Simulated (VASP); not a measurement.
# Hf (Im-3m) in VASP: further runs

The runs below take Hf through relaxation of cell and atoms, single point, with PBEsol.

Everything below comes from runs of VASP 6.6.1. Logs are shortened: lines on timing, memory, paths and dates and some standing lists are left out, and cuts for length are marked.

### Step 1. The cell of the first run

It takes space group Im-3m (No. 229, cubic). The conventional cell has a = 3.491 Å, b = 3.491 Å, c = 3.491 Å, α = 90.00°, β = 90.00°, γ = 90.00°. Hf (site symmetry m-3m) has 14 Hf at 3.02 to 3.49 Å within 4.0 Å.

This isn't the form of Hf at room conditions, which is hcp.

### Step 2. Relaxation of cell and atoms, PBEsol, target pressure 1e-06 GPa, at which the enthalpy is minimised

The input, INCAR:

```
ALGO = Normal ; EDIFF = 1E-7
EDIFFG = -0.004 ; ENCUT = 500
GGA = PS ; GGA_COMPAT = False
IBRION = 2 ; ISIF = 3
ISMEAR = 0 ; LASPH = True
LCHARG = False ; LREAL = False
LWAVE = False ; NELM = 120
NELMIN = 4 ; NSW = 70
PREC = Accurate ; PSTRESS = 9.999999999999999e-06
SIGMA = 0.1
```

The input, KPOINTS:

```
k-points
0
Gamma
  18 18 18
```

The input, POSCAR:

```
Hf
1.0
   -1.7453625524      1.7453625524      1.7453625524
    1.7453625524     -1.7453625524      1.7453625524
    1.7453625524      1.7453625524     -1.7453625524
Hf
1
Direct
    0.0000000000      0.0000000000      0.0000000000
```

Potentials or basis: VASP PAW PBE potentials, release 64 (Hf_pv).

Launch:

```sh
cat potpaw_PBE.64/Hf_pv/POTCAR > POTCAR
mpirun -np 1 vasp_std > vasp.out
```

OUTCAR:

```text
EDIFF = 1E-7
   EDIFFG = -0.004
   ENCUT = 500
   GGA = PS
   IBRION = 2
   ISIF = 3
   ISMEAR = 0
   LASPH = True
   LREAL = False
   NELM = 120
   NELMIN = 4
   NSW = 70
   PREC = Accurate
   PSTRESS = 9.999999999999999e-06

 ion  position               nearest neighbor table
   1  0.000  0.000  0.000-

  LATTYP: Found a body centered cubic cell.
 ALAT       =     3.4907251048

  Lattice vectors:

 A1 = (  -1.7453625524,   1.7453625524,   1.7453625524)
 A2 = (   1.7453625524,  -1.7453625524,   1.7453625524)
 A3 = (   1.7453625524,   1.7453625524,  -1.7453625524)

Analysis of symmetry for initial positions (statically):
=====================================================================
 Subroutine PRICEL returns:
 Original cell was already a primitive cell.

 Routine SETGRP: Setting up the symmetry group for a
 body centered cubic supercell.

 Subroutine GETGRP returns: Found 48 space group operations
 (whereof 48 operations were pure point group operations)
 out of a pool of 48 trial point group operations.

The static configuration has the point symmetry O_h .

Analysis of symmetry for dynamics (positions and initial velocities):
=====================================================================
 Subroutine PRICEL returns:
 Original cell was already a primitive cell.

 Routine SETGRP: Setting up the symmetry group for a
 body centered cubic supercell.

 Subroutine GETGRP returns: Found 48 space group operations
 (whereof 48 operations were pure point group operations)
 out of a pool of 48 trial point group operations.

The dynamic configuration has the point symmetry O_h .

 Subroutine INISYM returns: Found 48 space group operations
 (whereof 48 operations are pure point group operations),
 and found     1 'primitive' translations

----------------------------------------------------------------------------------------

                                     Primitive cell

  volume of cell :      21.2675

  direct lattice vectors                    reciprocal lattice vectors
    -1.745362552  1.745362552  1.745362552     0.000000000  0.286473432  0.286473432
     1.745362552 -1.745362552  1.745362552     0.286473432  0.000000000  0.286473432
     1.745362552  1.745362552 -1.745362552     0.286473432  0.286473432  0.000000000

  length of vectors
     3.023056618  3.023056618  3.023056618     0.405134612  0.405134612  0.405134612

  position of ions in fractional coordinates (direct lattice)
     0.000000000  0.000000000  0.000000000

  ion indices of the primitive-cell ions
   primitive index   ion index
                 1           1

----------------------------------------------------------------------------------------

 KPOINTS: k-points

Automatic generation of k-mesh.
 Grid dimensions read from file:
 generate k-points for:   18   18   18

 Generating k-lattice:

  Cartesian coordinates                     Fractional coordinates (reciprocal lattice)
     0.000000000  0.015915191  0.015915191     0.055555556  0.000000000  0.000000000
     0.015915191  0.000000000  0.015915191     0.000000000  0.055555556  0.000000000
     0.015915191  0.015915191  0.000000000     0.000000000  0.000000000  0.055555556

  Length of vectors
     0.022507478  0.022507478  0.022507478

  Shift w.r.t. Gamma in fractional coordinates (k-lattice)
     0.000000000  0.000000000  0.000000000

 Subroutine IBZKPT returns following result:
 ===========================================

 Found    195 irreducible k-points:

 Following reciprocal coordinates:
            Coordinates               Weight
  0.000000  0.000000  0.000000      1.000000
  0.055556  0.000000  0.000000     12.000000
  0.111111  0.000000  0.000000     12.000000
  0.166667  0.000000  0.000000     12.000000
  0.222222  0.000000  0.000000     12.000000
  0.277778  0.000000  0.000000     12.000000
[... 16 lines left out ...]
  0.333333  0.111111 -0.000000     48.000000
  0.388889  0.111111  0.000000     48.000000
 [... further k-points ...]
   k-points           NKPTS =    195   k-points in BZ     NKDIM =    195   number of bands    NBANDS=      9
   number of dos      NEDOS =    301   number of ions     NIONS =      1
   total plane-waves  NPLWV =  13824
   dimension x,y,z NGX =    24 NGY =   24 NGZ =   24
   dimension x,y,z NGXF=    48 NGYF=   48 NGZF=   48
   ions per type =               1
   NGX,Y,Z   is equivalent  to a cutoff of  13.20, 13.20, 13.20 a.u.
   NGXF,Y,Z  is equivalent  to a cutoff of  26.40, 26.40, 26.40 a.u.
 SYSTEM =  unknown system
   PREC   = accura    normal or accurate (medium, high low for compatibility)
   ISTART =      0    job   : 0-new  1-cont  2-samecut
   ICHARG =      2    charge: 1-file 2-atom 10-const
   ISPIN  =      1    spin polarized calculation?
   LNONCOLLINEAR =      F non collinear calculations
   LSORBIT =      F    spin-orbit coupling
   LASPH  =      T    aspherical Exc in radial PAW
   ENCUT  =  500.0 eV  36.75 Ry    6.06 a.u.   5.51  5.51  5.51*2*pi/ulx,y,z
   NELM   =    120;   NELMIN=  4; NELMDL= -5     # of ELM steps
   EDIFF  = 0.1E-06   stopping-criterion for ELM
   LREAL  =      F    real-space projection
   EDIFFG = -.4E-02   stopping-criterion for IOM
   NSW    =     70    number of steps for IOM
   IBRION =      2    ionic relax: 0-MD 1-quasi-New 2-CG
   NFREE  =      1    steps in history (QN), initial steepest desc. (CG)
   ISIF   =      3    stress and relaxation
   ISYM   =      2    0-nonsym 1-usesym 2-fastsym
   POTIM  = 0.5000    time-step for ionic-motion
   TEBEG  =    0.0;   TEEND  =   0.0 temperature during run
   PSTRESS=    0.0 pullay stress
   NELECT =      10.0000    total number of electrons
   NUPDOWN=      -1.0000    fix difference up-down
   EMIN   =  10.00;   EMAX   =-10.00  energy-range for DOS
   EFERMI =   0.00;   METHOD = LEGACY
   ISMEAR =     0;   SIGMA  =   0.10  broadening in eV -4-tet -1-fermi 0-gaus
   EFERMI_NEDOS =   21; number of points for ismear=-14 and -15
   IALGO  =     38    algorithm
   IMIX   =      4    mixing-type and parameters
     AMIX     =   0.40;   BMIX     =  1.00
     AMIX_MAG =   1.60;   BMIX_MAG =  1.00
  volume/ion in A,a.u.               =      21.27       143.52
  Fermi-wavevector in a.u.,A,eV,Ry     =   1.273022  2.405662 22.049391  1.620585
  Thomas-Fermi vector in A             =   2.405868
   LORBIT       =      0    0 simple, 1 ext, 2 COOP (PROOUT), +10 PAW based schemes
   GGA     = PS    functional components
   LHFCALC =     F    Hartree Fock is set to
   AEXX    =    0.0000 exact exchange contribution
   IVDW    =     0    specifies the selected vdW correction
   LEPSILON=     F    determine dielectric tensor
   LRPA    =     F    only Hartree local field effects (RPA)
 conjugate gradient relaxation of ions
 non-spin polarized calculation
 Gauss-broadening in eV      SIGMA  =   0.10
  energy-cutoff  :      500.00
  volume of cell :       21.27
 maximum number of plane-waves:       559
 NGX is ok and might be reduce to    24

--------------------------------------- Ionic step        1  -------------------------------------------

 number of electron      10.0000000 magnetization

 number of electron       9.9999998 magnetization

 Free energy of the ion-electron system (eV)
  ---------------------------------------------------
  ext. energy  EPLUGINS =         0.00000000
  ---------------------------------------------------
  free energy    TOTEN  =       -10.33827981 eV

  energy without entropy =      -10.32881044  energy(sigma->0) =      -10.33354513

------------------------ aborting loop because EDIFF is reached ----------------------------------------

  FORCE on cell =-STRESS in cart. coord.  units (eV):
  Direction    XX          YY          ZZ          XY          YZ          ZX
  --------------------------------------------------------------------------------------
  -------------------------------------------------------------------------------------
  Total       -0.0322593     -0.0322593     -0.0322593      0.0000000      0.0000000      0.0000000
  in kB       -2.4302355     -2.4302355     -2.4302355      0.0000000      0.0000000      0.0000000
  external PRESSURE =      -2.4302455 kB  Pullay stress =       0.0000100 kB

 VOLUME and BASIS-vectors are now :
 -----------------------------------------------------------------------------
  energy-cutoff  :      500.00
  volume of cell :       21.27
      direct lattice vectors                 reciprocal lattice vectors
    -1.745362552  1.745362552  1.745362552     0.000000000  0.286473432  0.286473432
     1.745362552 -1.745362552  1.745362552     0.286473432  0.000000000  0.286473432
     1.745362552  1.745362552 -1.745362552     0.286473432  0.286473432  0.000000000
[... 44 lines left out ...]
  FREE ENERGIE OF THE ION-ELECTRON SYSTEM (eV)
  ---------------------------------------------------
  free  energy   TOTEN  =       -10.3382743367 eV

  energy  without entropy=      -10.3288523846  energy(sigma->0) =      -10.33356336

  enthalpy is  TOTEN    =       -10.3382742046 eV   P V=        0.0000001321

--------------------------------------- Ionic step        3  -------------------------------------------

 number of electron       9.9999998 magnetization

 Free energy of the ion-electron system (eV)
  ---------------------------------------------------
  ext. energy  EPLUGINS =         0.00000000
  ---------------------------------------------------
  free energy    TOTEN  =       -10.33831604 eV

  energy without entropy =      -10.32886890  energy(sigma->0) =      -10.33359247

 E-fermi :   4.7668     XC(G=0): -11.6343

 val. band max:        4.7584917612   @ k =   0.2778   0.1111   0.0556
 cond. band min:       4.7718117066   @ k =   0.3333   0.1667   0.1667
 fundamental gap:      0.0133199454
 Fermi energy:         4.7667946068

 k-point     1 :       0.0000    0.0000    0.0000
  band No.  band energies     occupation
      1     -24.7977      2.00000
      2     -24.7977      2.00000
      3     -24.7977      2.00000
      4      -2.4376      2.00000
      5       6.3249      0.00000
      6       6.3249      0.00000
      7       6.3249      0.00000
      8       9.2756      0.00000
      9       9.2756      0.00000

 k-point     2 :       0.0556    0.0000    0.0000
  band No.  band energies     occupation
      1     -24.8299      2.00000
      2     -24.8076      2.00000
      3     -24.7979      2.00000
      4      -2.3151      2.00000
      5       6.2370      0.00000
      6       6.2932      0.00000
      7       6.4456      0.00000
      8       9.1261      0.00000
      9       9.2730      0.00000
[... 253 lines left out ...]
 k-point    24 :       0.3889    0.1111    0.0000
  band No.  band energies     occupation
      1     -25.7186      2.00000
      2     -25.1402      2.00000
      3     -24.8467      2.00000
      4       1.5504      2.00000
      5       4.2493      2.00000
      6       5.4622      0.00000
      7       8.9877      0.00000
      8      10.2450      0.00000
      9      12.8051      0.00000

 [... further k-points ...]

------------------------ aborting loop because EDIFF is reached ----------------------------------------

  FORCE on cell =-STRESS in cart. coord.  units (eV):
  Direction    XX          YY          ZZ          XY          YZ          ZX
  --------------------------------------------------------------------------------------
  -------------------------------------------------------------------------------------
  Total        0.0003161      0.0003161      0.0003161      0.0000000     -0.0000000      0.0000000
  in kB        0.0238681      0.0238681      0.0238681      0.0000000     -0.0000000      0.0000000
  external PRESSURE =       0.0238581 kB  Pullay stress =       0.0000100 kB

 VOLUME and BASIS-vectors are now :
 -----------------------------------------------------------------------------
  energy-cutoff  :      500.00
  volume of cell :       21.22
      direct lattice vectors                 reciprocal lattice vectors
    -1.744046280  1.744046280  1.744046280     0.000000000  0.286689640  0.286689640
     1.744046280 -1.744046280  1.744046280     0.286689640  0.000000000  0.286689640
     1.744046280  1.744046280 -1.744046280     0.286689640  0.286689640  0.000000000

 POSITION                                       TOTAL-FORCE (eV/Angst)
 -----------------------------------------------------------------------------------
      0.00000      0.00000      0.00000         0.000000     -0.000000      0.000000
 -----------------------------------------------------------------------------------
    total drift:                               -0.000000      0.000000      0.000000

  FREE ENERGIE OF THE ION-ELECTRON SYSTEM (eV)
  ---------------------------------------------------
  free  energy   TOTEN  =       -10.3383160412 eV

  energy  without entropy=      -10.3288688969  energy(sigma->0) =      -10.33359247

  enthalpy is  TOTEN    =       -10.3383159087 eV   P V=        0.0000001324

 reached required accuracy - stopping structural energy minimisation
```

Run time: 72 s. Hardware: 1 thread of AMD EPYC (Zen 3), shared host; peak memory 0.14 GiB.

Results:

```yaml
Free_energy: -10.3383 eV
Relaxed_volume: 21.22 Å³/atom
Relaxed_cell: a = 3.021 Å, b = 3.021 Å, c = 3.021 Å, α = 109.47°, β = 109.47°, γ = 109.47°
Space_group_after_relaxing_to_0.1_Å: Im-3m (No. 229)
Energy_change_on_relaxing_the_run_minimises_the_enthalpy: -0.0 meV/atom
Ionic_steps: 3
Pressure_after_relaxing: 0.0 GPa
Band_gap_on_the_k_mesh: zero (bands 5 and 6 overlap by 2.24 eV)
```

Final structure:
```
CELL_PARAMETERS angstrom
-1.74405 1.74405 1.74405
1.74405 -1.74405 1.74405
1.74405 1.74405 -1.74405
ATOMIC_POSITIONS crystal
Hf 0.00000 0.00000 0.00000
```

Caveat: the cell is relaxed towards a set pressure, so the run minimises the enthalpy, not the energy; the PAW data sets were made with another functional, which shifts forces and pressure a little; spin-orbit coupling is left out, which moves the levels of the heavy elements.

### Step 3. Single point, PBEsol

This run uses another cell than the first one, of 13.64 Å³/atom.

The input, INCAR:

```
SYSTEM = Hf
ALGO = Normal ; EDIFF = 1E-6
ENCUT = 500 ; GGA = PS
GGA_COMPAT = .False. ; ISIF = 2
ISMEAR = 0 ; LASPH = .True.
LCHARG = .True. ; LELF = .True.
LREAL = .False. ; LVHAR = .True.
LWAVE = .False. ; NBANDS = 11
NELM = 120 ; PREC = Accurate
SIGMA = 0.1
```

The input, KPOINTS:

```
k-points
0
Gamma
  18 18 18
  0 0 0
```

The input, POSCAR:

```
Hf
1.0
   -1.5053077898      1.5053077898      1.5053077898
    1.5053077898     -1.5053077898      1.5053077898
    1.5053077898      1.5053077898     -1.5053077898
Hf
1
Direct
    0.0000000000      0.0000000000      0.0000000000
```

Potentials or basis: VASP PAW PBE potentials, release 64 (Hf_pv).

Launch:

```sh
cat potpaw_PBE.64/Hf_pv/POTCAR > POTCAR
mpirun -np 1 vasp_std > vasp.out
```

Run time: 21 s. Hardware: 1 thread of Intel Xeon 8481C, shared host; peak memory 0.14 GiB.

The run converged. Its results:

| Property | Result |
| --- | --- |
| Free energy | -8.6666 eV |
| Pressure | 99.3 GPa |
| Band gap on the k mesh | zero (bands 5 and 6 overlap by 2.96 eV) |

Levels at points of the mesh, in eV from the Fermi level:
```
           k point  band 2  band 3  band 4  band 5  band 6  band 7  band 8  band 9
(0.00, 0.00, 0.00)  -27.85  -27.85   -8.10    1.64    1.64    1.64    6.11    6.11
(0.50, 0.00, 0.00)  -28.93  -27.92   -5.36   -1.93    4.71    6.51    8.06   13.07
(0.50, 0.50, 0.50)  -30.21  -30.21   -5.58   -5.58   11.26   11.26   11.26   12.79
```

Caveat: the cell stands under pressure; the PAW data sets were made with another functional, which shifts forces and pressure a little; spin-orbit coupling is left out, which moves the levels of the heavy elements.

The gap in the log of VASP goes by the Fermi energy; the results here count the filled bands.